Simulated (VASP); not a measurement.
# MoH6 (P-3m1) in VASP: further runs

MoH6 is run at these levels: PBE; tasks: relaxation of cell and atoms, single point.

Everything below comes from runs of VASP 6.6.1. Logs are shortened: lines on timing, memory, paths and dates and some standing lists are left out, and cuts for length are marked.

### 1 The cell of the first run

It takes space group P-3m1 (No. 164, trigonal). Conventional cell: a = 2.776 Å, b = 2.776 Å, c = 11.130 Å, α = 90.00°, β = 90.00°, γ = 120.00°. Within 2.8 Å of H (site symmetry 3m) lie 3 Mo at 1.96 Å and 10 H at 2.67 to 2.78 Å. Within 1.0 Å of H (site symmetry 3m) lie 1 H at 0.75 Å. H (site symmetry 3m) has 1 H at 0.75 Å within 1.0 Å. Within 2.6 Å of Mo (site symmetry -3m) lie 6 H at 1.96 Å.

### 2 Relaxation of cell and atoms, PBE, collinear spin

Input file INCAR:

```
SYSTEM = MoH6
PREC = Accurate ; ENCUT = 500
EDIFF = 1E-7 ; ISMEAR = 0
SIGMA = 0.1 ; LREAL = .False.
LASPH = .True. ; NELM = 200
ALGO = Normal ; ISIF = 3
LWAVE = .False. ; LCHARG = .False.
ISPIN = 2 ; MAGMOM = 0 0 0 0 0 0 0.59
LORBIT = 11 ; LMAXMIX = 4
GGA = PE ; IBRION = 2
NSW = 100 ; EDIFFG = -0.01
GGA_COMPAT = .False. ; NELMIN = 4
```

Input file KPOINTS:

```
Automatic mesh
0
Gamma
  12 12 4
  0 0 0
```

Input file POSCAR:

```
MoH6
1.0
    2.7761846702      0.0000000000      0.0000000000
   -1.3880923351      2.4042464500      0.0000000000
    0.0000000000      0.0000000000     11.1297253846
H Mo
6 1
Direct
    0.6666666667      0.3333333333      0.8989884007
    0.3333333333      0.6666666667      0.1010115993
    0.3333333333      0.6666666667      0.3406696952
    0.3333333333      0.6666666667      0.4077619042
    0.6666666667      0.3333333333      0.6593303048
    0.6666666667      0.3333333333      0.5922380958
    0.0000000000      0.0000000000      0.0000000000
```

Potentials or basis: VASP PAW PBE potentials, release 64 (H, Mo_sv).

Run with:

```bash
> cat potpaw_PBE.64/H/POTCAR potpaw_PBE.64/Mo_sv/POTCAR > POTCAR
> mpirun -np 1 vasp_std > vasp.out
```

OUTCAR:

```text
SYSTEM = MoH6
   PREC = Accurate
   ENCUT = 500
   EDIFF = 1E-7
   ISMEAR = 0
   LREAL = .False.
   LASPH = .True.
   NELM = 200
   ISIF = 3
   ISPIN = 2
   LORBIT = 11
   GGA = PE
   IBRION = 2
   NSW = 100
   EDIFFG = -0.01
   NELMIN = 4

 ion  position               nearest neighbor table
   1  0.667  0.333  0.899-   7 1.96   7 1.96   7 1.96
   2  0.333  0.667  0.101-   7 1.96   7 1.96   7 1.96
   3  0.333  0.667  0.341-   4 0.75
   4  0.333  0.667  0.408-   3 0.75
   5  0.667  0.333  0.659-   6 0.75
   6  0.667  0.333  0.592-   5 0.75
   7  0.000  0.000  0.000-   1 1.96   2 1.96   1 1.96   2 1.96   1 1.96   2 1.96

  LATTYP: Found a hexagonal cell.
 ALAT       =     2.7761846702
 C/A-ratio  =     4.0090003753

  Lattice vectors:

 A1 = (   2.7761846702,   0.0000000000,   0.0000000000)
 A2 = (  -1.3880923351,   2.4042464500,   0.0000000000)
 A3 = (   0.0000000000,   0.0000000000,  11.1297253846)

Analysis of symmetry for initial positions (statically):
=====================================================================
 Subroutine PRICEL returns:
 Original cell was already a primitive cell.

 Routine SETGRP: Setting up the symmetry group for a
 hexagonal supercell.

 Subroutine GETGRP returns: Found 12 space group operations
 (whereof 12 operations were pure point group operations)
 out of a pool of 24 trial point group operations.

The static configuration has the point symmetry D_3d.

Analysis of symmetry for dynamics (positions and initial velocities):
=====================================================================
 Subroutine PRICEL returns:
 Original cell was already a primitive cell.

 Routine SETGRP: Setting up the symmetry group for a
 hexagonal supercell.

 Subroutine GETGRP returns: Found 12 space group operations
 (whereof 12 operations were pure point group operations)
 out of a pool of 24 trial point group operations.

The dynamic configuration has the point symmetry D_3d.

Analysis of structural, dynamic, and magnetic symmetry:
=====================================================================
 Subroutine PRICEL returns:
 Original cell was already a primitive cell.

 Routine SETGRP: Setting up the symmetry group for a
 hexagonal supercell.

 Subroutine GETGRP returns: Found 12 space group operations
 (whereof 12 operations were pure point group operations)
 out of a pool of 24 trial point group operations.

The overall configuration has the point symmetry D_3d.

 Subroutine INISYM returns: Found 12 space group operations
 (whereof 12 operations are pure point group operations),
 and found     1 'primitive' translations

----------------------------------------------------------------------------------------

                                     Primitive cell

  volume of cell :      74.2868

  direct lattice vectors                    reciprocal lattice vectors
     2.776184670  0.000000000  0.000000000     0.360206585  0.207965369  0.000000000
    -1.388092335  2.404246450  0.000000000     0.000000000  0.415930738  0.000000000
     0.000000000  0.000000000 11.129725385     0.000000000  0.000000000  0.089849477

  length of vectors
     2.776184670  2.776184670 11.129725385     0.415930738  0.415930738  0.089849477

  position of ions in fractional coordinates (direct lattice)
     0.666666667  0.333333333  0.898988401
     0.333333333  0.666666667  0.101011599
     0.333333333  0.666666667  0.340669695
     0.333333333  0.666666667  0.407761904
     0.666666667  0.333333333  0.659330305
     0.666666667  0.333333333  0.592238096
     0.000000000  0.000000000  0.000000000

  ion indices of the primitive-cell ions
   primitive index   ion index
                 1           1
                 2           2
                 3           3
                 4           4
                 5           5
                 6           6
                 7           7

----------------------------------------------------------------------------------------

 KPOINTS: Automatic mesh

Automatic generation of k-mesh.
 Grid dimensions read from file:
 generate k-points for:   12   12    4

 Generating k-lattice:

  Cartesian coordinates                     Fractional coordinates (reciprocal lattice)
     0.030017215  0.017330447  0.000000000     0.083333333 -0.000000000  0.000000000
     0.000000000  0.034660895  0.000000000     0.000000000  0.083333333  0.000000000
     0.000000000  0.000000000  0.022462369     0.000000000  0.000000000  0.250000000

  Length of vectors
     0.034660895  0.034660895  0.022462369

  Shift w.r.t. Gamma in fractional coordinates (k-lattice)
     0.000000000  0.000000000  0.000000000

 Subroutine IBZKPT returns following result:
 ===========================================

 Found     69 irreducible k-points:

 Following reciprocal coordinates:
            Coordinates               Weight
  0.000000  0.000000  0.000000      1.000000
  0.083333  0.000000  0.000000      6.000000
  0.166667  0.000000  0.000000      6.000000
  0.250000  0.000000  0.000000      6.000000
  0.333333  0.000000  0.000000      6.000000
  0.416667  0.000000  0.000000      6.000000
[... 16 lines left out ...]
  0.166667  0.000000  0.250000      6.000000
  0.000000  0.166667  0.250000      6.000000
 [... further k-points ...]
   k-points           NKPTS =     69   k-points in BZ     NKDIM =     69   number of bands    NBANDS=     14
   number of dos      NEDOS =    301   number of ions     NIONS =      7
   total plane-waves  NPLWV =  33600
   dimension x,y,z NGX =    20 NGY =   20 NGZ =   84
   dimension x,y,z NGXF=    40 NGYF=   40 NGZF=  168
   ions per type =               6   1
   NGX,Y,Z   is equivalent  to a cutoff of  11.98, 11.98, 12.55 a.u.
   NGXF,Y,Z  is equivalent  to a cutoff of  23.95, 23.95, 25.09 a.u.
 SYSTEM =  MoH6
   PREC   = accura    normal or accurate (medium, high low for compatibility)
   ISTART =      0    job   : 0-new  1-cont  2-samecut
   ICHARG =      2    charge: 1-file 2-atom 10-const
   ISPIN  =      2    spin polarized calculation?
   LNONCOLLINEAR =      F non collinear calculations
   LSORBIT =      F    spin-orbit coupling
   LASPH  =      T    aspherical Exc in radial PAW
   ENCUT  =  500.0 eV  36.75 Ry    6.06 a.u.   5.06  5.06 20.29*2*pi/ulx,y,z
   NELM   =    200;   NELMIN=  4; NELMDL= -5     # of ELM steps
   EDIFF  = 0.1E-06   stopping-criterion for ELM
   LREAL  =      F    real-space projection
   EDIFFG = -.1E-01   stopping-criterion for IOM
   NSW    =    100    number of steps for IOM
   IBRION =      2    ionic relax: 0-MD 1-quasi-New 2-CG
   NFREE  =      1    steps in history (QN), initial steepest desc. (CG)
   ISIF   =      3    stress and relaxation
   ISYM   =      2    0-nonsym 1-usesym 2-fastsym
   POTIM  = 0.5000    time-step for ionic-motion
   TEBEG  =    0.0;   TEEND  =   0.0 temperature during run
   PSTRESS=    0.0 pullay stress
   NELECT =      20.0000    total number of electrons
   NUPDOWN=      -1.0000    fix difference up-down
   EMIN   =  10.00;   EMAX   =-10.00  energy-range for DOS
   EFERMI =   0.00;   METHOD = LEGACY
   ISMEAR =     0;   SIGMA  =   0.10  broadening in eV -4-tet -1-fermi 0-gaus
   EFERMI_NEDOS =   21; number of points for ismear=-14 and -15
   IALGO  =     38    algorithm
   IMIX   =      4    mixing-type and parameters
     AMIX     =   0.40;   BMIX     =  1.00
     AMIX_MAG =   1.60;   BMIX_MAG =  1.00
  volume/ion in A,a.u.               =      10.61        71.62
  Fermi-wavevector in a.u.,A,eV,Ry     =   1.057096  1.997621 15.203843  1.117451
  Thomas-Fermi vector in A             =   2.192356
   LORBIT       =     11    0 simple, 1 ext, 2 COOP (PROOUT), +10 PAW based schemes
   GGA     = PE    functional components
   LHFCALC =     F    Hartree Fock is set to
   AEXX    =    0.0000 exact exchange contribution
   IVDW    =     0    specifies the selected vdW correction
   LEPSILON=     F    determine dielectric tensor
   LRPA    =     F    only Hartree local field effects (RPA)
 conjugate gradient relaxation of ions
 spin polarized calculation
 Gauss-broadening in eV      SIGMA  =   0.10
  energy-cutoff  :      500.00
  volume of cell :       74.29
 maximum number of plane-waves:      1908
   NGX = 11   NGY = 11   NGZ = 41

--------------------------------------- Ionic step        1  -------------------------------------------

 number of electron      20.0000006 magnetization       0.6574017

 Free energy of the ion-electron system (eV)
  ---------------------------------------------------
  ext. energy  EPLUGINS =         0.00000000
  ---------------------------------------------------
  free energy    TOTEN  =       -30.25308336 eV

  energy without entropy =      -30.24490727  energy(sigma->0) =      -30.24899532

------------------------ aborting loop because EDIFF is reached ----------------------------------------

  FORCE on cell =-STRESS in cart. coord.  units (eV):
  Direction    XX          YY          ZZ          XY          YZ          ZX
  --------------------------------------------------------------------------------------
  -------------------------------------------------------------------------------------
  Total       -0.0469480     -0.0469481     -0.0436846      0.0000000     -0.0000000      0.0000000
  in kB       -1.0125497     -1.0125497     -0.9421656      0.0000000     -0.0000000      0.0000000
  external PRESSURE =      -0.9890884 kB  Pullay stress =       0.0000000 kB
[... 67 lines left out ...]
  energy  without entropy=      -30.2450322251  energy(sigma->0) =      -30.24910414

--------------------------------------- Ionic step        3  -------------------------------------------

 number of electron      20.0000007 magnetization       0.6554607

 Free energy of the ion-electron system (eV)
  ---------------------------------------------------
  ext. energy  EPLUGINS =         0.00000000
  ---------------------------------------------------
  free energy    TOTEN  =       -30.25319652 eV

  energy without entropy =      -30.24507345  energy(sigma->0) =      -30.24913498

 E-fermi :  -0.0072     XC(G=0):  -7.5057

 val. band max:       -0.0115085265   @ k =   0.2500   0.1667   0.2500
 cond. band min:       0.0791718753   @ k =  -0.2500  -0.4167   0.2500
 fundamental gap:      0.0906804018
 Fermi energy:        -0.0072107582

 spin component 1

 k-point     1 :       0.0000    0.0000    0.0000
  band No.  band energies     occupation
      1     -61.3169      1.00000
      2     -35.5743      1.00000
      3     -34.6975      1.00000
      4     -34.6975      1.00000
      5      -8.2768      1.00000
      6      -6.8015      1.00000
      7      -6.0725      1.00000
      8      -4.3948      1.00000
      9      -2.9725      1.00000
     10      -1.0331      1.00000
     11      -1.0331      1.00000
     12       1.7838      0.00000
     13       1.7838      0.00000
     14       3.4271      0.00000
[... 376 lines left out ...]
  band No.  band energies     occupation
      1     -61.2699      1.00000
      2     -35.5227      1.00000
      3     -35.0159      1.00000
      4     -34.7685      1.00000
      5      -7.4010      1.00000
      6      -6.3851      1.00000
      7      -5.6814      1.00000
      8      -4.9549      1.00000
      9      -2.4453      1.00000
     10      -1.5308      1.00000
     11      -0.1207      0.94573
     12       1.4951      0.00000
     13       1.8866      0.00000
     14       4.2014      0.00000

 [... further k-points ...]

 spin component 2

 k-point     1 :       0.0000    0.0000    0.0000
  band No.  band energies     occupation
      1     -60.9703      1.00000
      2     -35.0387      1.00000
      3     -34.3909      1.00000
      4     -34.3909      1.00000
      5      -8.1451      1.00000
      6      -6.7990      1.00000
      7      -6.0675      1.00000
      8      -4.2861      1.00000
      9      -2.3436      1.00000
     10      -0.7528      1.00000
     11      -0.7528      1.00000
     12       2.1705      0.00000
     13       2.1705      0.00000
     14       3.4734      0.00000
[... 425 lines left out ...]
  FREE ENERGIE OF THE ION-ELECTRON SYSTEM (eV)
  ---------------------------------------------------
  free  energy   TOTEN  =       -30.2531965194 eV

  energy  without entropy=      -30.2450734494  energy(sigma->0) =      -30.24913498

 reached required accuracy - stopping structural energy minimisation

 total charge

# of ion       s       p       d       tot
------------------------------------------
    1        0.538   0.016   0.000   0.554
    2        0.538   0.016   0.000   0.554
    3        0.613   0.029   0.000   0.642
    4        0.613   0.029   0.000   0.642
    5        0.613   0.029   0.000   0.642
    6        0.613   0.029   0.000   0.642
    7        2.307   6.194   3.923  12.424
--------------------------------------------------
tot          5.833   6.343   3.923  16.099

 magnetization (x)

# of ion       s       p       d       tot
------------------------------------------
    1       -0.006   0.002   0.000  -0.004
    2       -0.006   0.002   0.000  -0.004
    3        0.000   0.000   0.000   0.000
    4        0.000   0.000   0.000   0.000
    5        0.000   0.000   0.000   0.000
    6        0.000   0.000   0.000   0.000
    7        0.019   0.012   0.517   0.548
--------------------------------------------------
tot          0.007   0.016   0.517   0.540
```

Wall time 11 min (1 thread of Intel Xeon 8259CL, shared host); peak memory 0.25 GiB.

What came out:

- Free energy: -30.2532 eV
- Relaxed volume: 10.60 Å³/atom
- Relaxed cell: a = 2.775 Å, b = 2.775 Å, c = 11.124 Å, α = 90.00°, β = 90.00°, γ = 120.00°
- Space group after relaxing (to 0.1 Å): P-3m1 (No. 164)
- Energy gained by relaxing: 0.0 meV/atom
- Ionic steps: 3
- Pressure after relaxing: 0.0 GPa
- Largest force after relaxing: 0.009 eV/Å
- Net moment: 0.66 μB per cell
- Site moments: H -0.00, +0.00 (each value once); Mo +0.55 μB
- Valence electrons inside the program's atomic spheres: H 0.55, 0.64 (each value once); Mo 12.42

Forces on the atoms (eV/Å):
```
H    0.000  0.000  0.009
H    0.000  0.000 -0.009
H    0.000  0.000  0.001
H    0.000  0.000  0.001
H    0.000  0.000 -0.001
H    0.000  0.000 -0.001
Mo   0.000  0.000  0.000
```

Step by step:
| step | energy change (eV) | largest force (eV/Å) | pressure (GPa) | volume (Å³) |
| --- | --- | --- | --- | --- |
| 1 | 0.0000 | 0.0294 | -0.10 | 74.29 |
| 2 | -0.0001 | 0.0172 | -0.01 | 74.22 |
| 3 | -0.0001 | 0.0092 | 0.04 | 74.17 |

Final structure:
```cif
data_structure
_symmetry_space_group_name_H-M 'P 1'
_symmetry_Int_Tables_number 1
_cell_length_a 2.7747
_cell_length_b 2.7747
_cell_length_c 11.1242
_cell_angle_alpha 90.000
_cell_angle_beta 90.000
_cell_angle_gamma 120.000
_cell_volume 74.17
loop_
_atom_site_label
_atom_site_type_symbol
_atom_site_fract_x
_atom_site_fract_y
_atom_site_fract_z
_atom_site_occupancy
H1 H 0.66667 0.33333 0.89920 1
H2 H 0.33333 0.66667 0.10080 1
H3 H 0.33333 0.66667 0.34066 1
H4 H 0.33333 0.66667 0.40779 1
H5 H 0.66667 0.33333 0.65934 1
H6 H 0.66667 0.33333 0.59221 1
Mo1 Mo 0.00000 0.00000 0.00000 1
```

Caveat: a moment this small can come from the mesh or the smearing.

### 3 Single point, PBE, collinear spin

Input file INCAR:

```
PREC     = Accurate       # precision mode
ENCUT    = 520            # plane-wave cutoff, eV
EDIFF    = 1E-6           # SCF threshold, eV
ISMEAR   = 0              # smearing method
SIGMA    = 0.1            # smearing width, eV
LREAL    = F              # projectors in reciprocal space
LASPH    = T              # aspherical terms in the spheres
NELM     = 150            # most SCF steps
ALGO     = Normal         # electronic algorithm
ISIF     = 2              # what is computed and relaxed
LWAVE    = F              # write WAVECAR
LCHARG   = T              # write CHGCAR
ISPIN    = 2              # spin polarisation
MAGMOM   = 0 0 0 0 0 0 0 0 0 0 0 0 1 1 # initial moments
LORBIT   = 11             # projections on sites
LMAXMIX  = 4              # l up to which the mixer works
GGA      = PE             # functional
LELF     = T              # ELF
LVHAR    = T            
NBANDS   = 37             # bands
```

Input file KPOINTS:

```
regular mesh
0
Gamma
  6 6 1
```

Input file POSCAR:

```
MoH6
1.0
    2.8183897679      0.0000000000      0.0000000000
   -1.4091948840      2.4407971368      0.0000000000
    0.0000000000      0.0000000000     20.5385429660
H Mo
12 2
Direct
    0.0000000000      0.0000000000      0.8922211017
    0.0000000000      0.0000000000      0.1077788983
    0.6666666667      0.3333333333      0.6466536399
    0.6666666667      0.3333333333      0.6102738461
    0.3333333333      0.6666666667      0.7765384464
    0.3333333333      0.6666666667      0.7401268549
    0.0000000000      0.0000000000      0.4818110355
    0.0000000000      0.0000000000      0.5181889645
    0.6666666667      0.3333333333      0.2234615536
    0.6666666667      0.3333333333      0.2598731451
    0.3333333333      0.6666666667      0.3533463601
    0.3333333333      0.6666666667      0.3897261539
    0.6666666667      0.3333333333      0.9431885775
    0.3333333333      0.6666666667      0.0568114225
```

Potentials or basis: VASP PAW PBE potentials, release 64 (H, Mo_sv).

Run with:

```bash
> cat potpaw_PBE.64/H/POTCAR potpaw_PBE.64/Mo_sv/POTCAR > POTCAR
> mpirun -np 1 vasp_std > vasp.out
```

Run time: 2.4 min. Hardware: 1 thread of Intel Xeon 8481C, shared host; peak memory 0.38 GiB.

It converged, with:

| Property | Result |
| --- | --- |
| Free energy | -61.3862 eV |
| Pressure | 0.0 GPa |
| Largest force | 0.047 eV/Å |
| Band gap on the k mesh | zero (filled and empty bands overlap) |
| Net moment | 0.00 μB per cell |
| Valence electrons inside the program's atomic spheres | H 0.56, 0.64 (each value once); Mo 12.42 |

Forces on the atoms (eV/Å):
```
H    0.000  0.000 -0.028
H    0.000  0.000  0.028
H    0.000  0.000  0.001
H    0.000  0.000  0.001
H    0.000  0.000 -0.004
H    0.000  0.000 -0.002
H    0.000  0.000 -0.001
H    0.000  0.000  0.001
H    0.000  0.000  0.004
H    0.000  0.000  0.002
H    0.000  0.000 -0.001
H    0.000  0.000 -0.001
Mo   0.000  0.000  0.047
Mo   0.000  0.000 -0.047
```

Stress tensor (GPa, compression positive):
```
-0.22  0.00  0.00
 0.00 -0.22  0.00
 0.00  0.00  0.40
```

Levels at points of the mesh, in eV from the Fermi level:
Spin up:
```csv
k point,band 17,band 18,band 19,band 20,band 21,band 22,band 23,band 24
"(0.00, 0.00, 0.00)",-2.01,-1.33,-0.82,-0.82,-0.66,-0.66,1.65,1.65
"(0.50, 0.00, 0.00)",-2.50,-1.37,-0.60,-0.09,2.18,2.28,2.70,3.90
```
Spin down:
| k point | band 16 | band 17 | band 18 | band 19 | band 20 | band 21 | band 22 | band 23 | band 24 | band 25 |
| --- | --- | --- | --- | --- | --- | --- | --- | --- | --- | --- |
| (0.00, 0.00, 0.00) | -2.81 | -2.01 | -1.33 | -0.82 | -0.82 | -0.65 | -0.65 | 1.65 | 1.65 | 2.65 |
| (0.50, 0.00, 0.00) | -4.24 | -2.50 | -1.37 | -0.60 | -0.09 | 2.18 | 2.28 | 2.70 | 3.90 | 4.06 |

Caveat: the k points lie up to 0.43 Å⁻¹ apart, too coarse for converged energies and pressures of a metal.

The gap in the log of VASP goes by the Fermi energy; the results here count the filled bands.